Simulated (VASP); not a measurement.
# Pt (P6_3/mmc) in VASP: further runs, part 2 of 2

VASP 6.6.1. The steps go on from the part before.

## 3. Relaxation of cell and atoms, PBE

This run uses another cell than the first one, of 15.66 Å³/atom.

The input, INCAR:

```
PREC = Accurate
ENCUT = 500
EDIFF = 1E-7
ISMEAR = -1
SIGMA = 0.05
LREAL = False
LASPH = True
NELM = 120
ALGO = Normal
ISIF = 3
LWAVE = False
LCHARG = False
GGA = PE
IBRION = 2
NSW = 60
EDIFFG = -0.005
GGA_COMPAT = False
NELMIN = 4
```

The input, KPOINTS:

```
regular mesh
0
Gamma
  18 18 10
```

The input, POSCAR:

```
Pt
1.0
    2.8157965965      0.0000000000      0.0000000000
   -1.4078982983      2.4385513845      0.0000000000
    0.0000000000      0.0000000000      4.5615904864
Pt
2
Direct
    0.3333333333      0.6666666667      0.2500000000
    0.6666666667      0.3333333333      0.7500000000
```

Potentials or basis: VASP PAW PBE potentials, release 64 (Pt).

The run is started by

```console
$ cat potpaw_PBE.64/Pt/POTCAR > POTCAR
$ mpirun -np 1 vasp_std > vasp.out
```

OUTCAR:

```text
PREC = Accurate
   ENCUT = 500
   EDIFF = 1E-7
   ISMEAR = -1
   LREAL = False
   LASPH = True
   NELM = 120
   ISIF = 3
   GGA = PE
   IBRION = 2
   NSW = 60
   EDIFFG = -0.005
   NELMIN = 4

 ion  position               nearest neighbor table
   1  0.333  0.667  0.250-   2 2.80   2 2.80   2 2.80   2 2.80   2 2.80   2 2.80
   2  0.667  0.333  0.750-   1 2.80   1 2.80   1 2.80   1 2.80   1 2.80   1 2.80

  LATTYP: Found a hexagonal cell.
 ALAT       =     2.8157965965
 C/A-ratio  =     1.6200000000

  Lattice vectors:

 A1 = (   2.8157965965,   0.0000000000,   0.0000000000)
 A2 = (  -1.4078982983,   2.4385513845,   0.0000000000)
 A3 = (   0.0000000000,   0.0000000000,   4.5615904864)

Analysis of symmetry for initial positions (statically):
=====================================================================
 Subroutine PRICEL returns:
 Original cell was already a primitive cell.

 Routine SETGRP: Setting up the symmetry group for a
 hexagonal supercell.

 Subroutine GETGRP returns: Found 24 space group operations
 (whereof 12 operations were pure point group operations)
 out of a pool of 24 trial point group operations.

The static configuration has the point symmetry D_3d.
 The point group associated with its full space group is D_6h.

Analysis of symmetry for dynamics (positions and initial velocities):
=====================================================================
 Subroutine PRICEL returns:
 Original cell was already a primitive cell.

 Routine SETGRP: Setting up the symmetry group for a
 hexagonal supercell.

 Subroutine GETGRP returns: Found 24 space group operations
 (whereof 12 operations were pure point group operations)
 out of a pool of 24 trial point group operations.

The dynamic configuration has the point symmetry D_3d.
 The point group associated with its full space group is D_6h.

 Subroutine INISYM returns: Found 24 space group operations
 (whereof 12 operations are pure point group operations),
 and found     1 'primitive' translations
[... 135 lines left out ...]

 number of electron      19.9999999 magnetization

 Free energy of the ion-electron system (eV)
  ---------------------------------------------------
  ext. energy  EPLUGINS =         0.00000000
  ---------------------------------------------------
  free energy    TOTEN  =       -12.05240269 eV

  energy without entropy =      -12.01327698  energy(sigma->0) =      -12.03283984

------------------------ aborting loop because EDIFF is reached ----------------------------------------

  FORCE on cell =-STRESS in cart. coord.  units (eV):
  Direction    XX          YY          ZZ          XY          YZ          ZX
  --------------------------------------------------------------------------------------
  -------------------------------------------------------------------------------------
  Total       -0.3860869     -0.3860869      1.3280539      0.0000000     -0.0000000      0.0000000
  in kB      -19.7490487    -19.7490487     67.9323751      0.0000000     -0.0000000      0.0000000
  external PRESSURE =       9.4780926 kB  Pullay stress =       0.0000000 kB
[... 239 lines left out ...]
--------------------------------------- Ionic step        8  -------------------------------------------

 number of electron      20.0000005 magnetization

 Free energy of the ion-electron system (eV)
  ---------------------------------------------------
  ext. energy  EPLUGINS =         0.00000000
  ---------------------------------------------------
  free energy    TOTEN  =       -12.09589261 eV

  energy without entropy =      -12.06454086  energy(sigma->0) =      -12.08021674

 E-fermi :  10.4484     XC(G=0): -13.2347

 val. band max:       10.4477250517   @ k =   0.2222   0.1667   0.4000
 cond. band min:      10.4560455844   @ k =   0.2778   0.0556   0.5000
 fundamental gap:      0.0083205327
 Fermi energy:        10.4483977276

 k-point     1 :       0.0000    0.0000    0.0000
  band No.  band energies     occupation
      1       0.7193      2.00000
      2       3.3764      2.00000
      3       6.5219      2.00000
      4       7.0149      2.00000
      5       7.0149      2.00000
      6       7.3867      2.00000
      7       7.3867      2.00000
      8       8.6218      2.00000
      9       8.6218      2.00000
     10       9.7473      2.00000
     11      10.2260      1.97687
     12      10.2260      1.97687
     13      15.2024      0.00000
     14      25.5516      0.00000
[... 377 lines left out ...]
      1       4.3547      2.00000
      2       4.4429      2.00000
      3       4.8884      2.00000
      4       7.0120      2.00000
      5       7.1999      2.00000
      6       7.2722      2.00000
      7       7.5839      2.00000
      8      10.0489      1.99932
      9      10.2583      1.95634
     10      10.5425      0.26449
     11      12.4625      0.00000
     12      15.6154      0.00000
     13      17.3799      0.00000
     14      19.5487      0.00000

 [... further k-points ...]

------------------------ aborting loop because EDIFF is reached ----------------------------------------

  FORCE on cell =-STRESS in cart. coord.  units (eV):
  Direction    XX          YY          ZZ          XY          YZ          ZX
  --------------------------------------------------------------------------------------
  -------------------------------------------------------------------------------------
  Total       -0.0004209     -0.0004209     -0.0016156      0.0000000      0.0000000      0.0000000
  in kB       -0.0214391     -0.0214391     -0.0822891      0.0000000      0.0000000      0.0000000
  external PRESSURE =      -0.0417224 kB  Pullay stress =       0.0000000 kB
[... 17 lines left out ...]
  FREE ENERGIE OF THE ION-ELECTRON SYSTEM (eV)
  ---------------------------------------------------
  free  energy   TOTEN  =       -12.0958926136 eV

  energy  without entropy=      -12.0645408630  energy(sigma->0) =      -12.08021674

 reached required accuracy - stopping structural energy minimisation
```

OSZICAR:

```text
N       E                     dE             d eps       ncg     rms          rms(c)
DAV:   1     0.102344073605E+03    0.10234E+03   -0.10453E+04  6230   0.133E+03
DAV:   2    -0.109153604181E+02   -0.11326E+03   -0.10840E+03  6984   0.272E+02
DAV:   3    -0.127778427555E+02   -0.18625E+01   -0.18301E+01  7428   0.360E+01
DAV:   4    -0.127878297026E+02   -0.99869E-02   -0.99856E-02  7158   0.270E+00
[... 66 lines left out ...]
DAV:   1    -0.120959635861E+02   -0.78790E-04   -0.30570E-03  6594   0.472E-01    0.470E-02
DAV:   2    -0.120959023552E+02    0.61231E-04   -0.81658E-05  6906   0.858E-02    0.194E-02
DAV:   3    -0.120958934064E+02    0.89488E-05   -0.15949E-05  7104   0.338E-02    0.999E-03
DAV:   4    -0.120958926765E+02    0.72985E-06   -0.14058E-06  7044   0.102E-02    0.187E-03
DAV:   5    -0.120958926136E+02    0.62969E-07   -0.10908E-07  3318   0.306E-03
   8 F= -.12095893E+02 E0= -.12080217E+02  d E =-.239811E-03
```

CONTCAR:

```text
Pt
   1.00000000000000
     2.7587938477332226    0.0000000000011548    0.0000000000000000
    -1.3793969239145989    2.3891855559793669    0.0000000000000000
    -0.0000000000000000   -0.0000000000000000    4.7722736706491924
  Pt
     2
Direct
     0.3333333332999970    0.6666666667000030    0.2500000000000000
     0.6666666667000030    0.3333333332999970    0.7500000000000000

  0.00000000E+00  0.00000000E+00  0.00000000E+00
  0.00000000E+00  0.00000000E+00  0.00000000E+00
```

Wall time 3.7 min (1 thread of Intel Xeon 8481C, shared host); peak memory 0.23 GiB.

Results:

```
Free energy                           : -12.0959 eV
Relaxed volume                        : 15.73 Å³/atom
Relaxed cell                          : a = 2.759 Å, b = 2.759 Å, c = 4.772 Å, α = 90.00°, β = 90.00°, γ = 120.00°
Space group after relaxing (to 0.1 Å) : P6_3/mmc (No. 194)
Energy gained by relaxing             : 21.7 meV/atom
Ionic steps                           : 8
Pressure after relaxing               : 0.0 GPa
Band gap on the k mesh                : zero (bands 10 and 11 overlap by 1.28 eV)
```

The path:
```
step  energy change (eV)  largest force (eV/Å)  pressure (GPa)  volume (Å³)
   1              0.0000                0.0000            0.95        31.32
   2             -0.0341                0.0000           -2.35        31.73
   3             -0.0380                0.0000           -3.37        31.89
   4             -0.0162                0.0000            7.05        30.72
   5             -0.0432                0.0000           -0.44        31.52
   6             -0.0433                0.0000           -0.38        31.52
   7             -0.0435                0.0000            0.08        31.44
   8             -0.0435                0.0000            0.00        31.46
```

Final structure:
```
Pt
1.0
     2.75879    0.00000    0.00000
    -1.37940    2.38919    0.00000
     0.00000    0.00000    4.77227
Pt
2
Direct
  0.33333 0.66667 0.25000
  0.66667 0.33333 0.75000
```

Caveat: spin-orbit coupling is left out, which moves the levels of the heavy elements.

## 4. Single point, PBE

The input, INCAR:

```
SYSTEM = Pt
PREC = Accurate ; ENCUT = 500
EDIFF = 1E-6 ; ISMEAR = -1
SIGMA = 0.05 ; LREAL = .False.
LASPH = .True. ; NELM = 120
ALGO = Normal ; ISIF = 2
LWAVE = .False. ; LCHARG = .False.
GGA = PE ; NBANDS = 17
GGA_COMPAT = .False.
```

The input, KPOINTS:

```
regular mesh
0
Gamma
  18 18 10
  0 0 0
```

The input, POSCAR:

```
Pt
1.0
    2.7597532167      0.0000000000      0.0000000000
   -1.3798766084      2.3900163939      0.0000000000
    0.0000000000      0.0000000000      4.7778952777
Pt
2
Direct
    0.3333333333      0.6666666667      0.2500000000
    0.6666666667      0.3333333333      0.7500000000
```

The run is started by

```console
$ cat potpaw_PBE.64/Pt/POTCAR > POTCAR
$ mpirun -np 1 vasp_std > vasp.out
```

Run time: 85 s. Hardware: 1 thread of Intel Xeon 8481C, shared host; peak memory 0.22 GiB.

It converged, with:

| Item | Value |
| --- | --- |
| Free energy | -12.0958 eV |
| Pressure | -0.5 GPa |
| Band gap on the k mesh | zero (bands 10 and 11 overlap by 1.28 eV) |

Stress tensor (GPa, compression positive):
```
-0.44  0.00  0.00
 0.00 -0.44  0.00
 0.00  0.00 -0.59
```

Levels at points of the mesh, in eV from the Fermi level:
```
           k point  band 7  band 8  band 9  band 10  band 11  band 12  band 13  band 14
(0.00, 0.00, 0.00)   -3.05   -1.82   -1.82    -0.70    -0.22    -0.22     4.73    15.11
(0.50, 0.00, 0.00)   -2.59    0.01    0.28     0.49     2.27     3.75     7.29     8.87
(0.00, 0.00, 0.50)   -3.42   -3.42   -0.80    -0.80    -0.80    -0.80    11.99    11.99
(0.50, 0.00, 0.50)   -0.84   -0.84    0.40     0.40     1.71     1.71     6.47     6.47
```

Caveat: spin-orbit coupling is left out, which moves the levels of the heavy elements.

## 5. Overview

```tsv
task	cell	k mesh	gap on the mesh (eV)	pressure (GPa)
single point	a = 2.760, b = 2.760, c = 4.778 Å, angles 90.0, 90.0, 120.0°, 2 atoms	14 × 14 × 7	none	-0.6
relaxation of cell and atoms	relaxed from a = 2.816, b = 2.816, c = 4.562 Å, angles 90.0, 90.0, 120.0°, 2 atoms	18 × 18 × 10	none	0.0
single point	a = 2.760, b = 2.760, c = 4.778 Å, angles 90.0, 90.0, 120.0°, 2 atoms	18 × 18 × 10	none	-0.5
```

Alike in all rows: level PBE; potentials or basis VASP PAW PBE potentials, release 64 (Pt); no spin polarisation; cutoff (eV) 500; smearing fermi-dirac 0.05 eV.

Caveats: spin-orbit coupling is left out, which moves the levels of the heavy elements.

Total energies depend on the potentials used, so only differences within one code and one set of settings carry meaning.
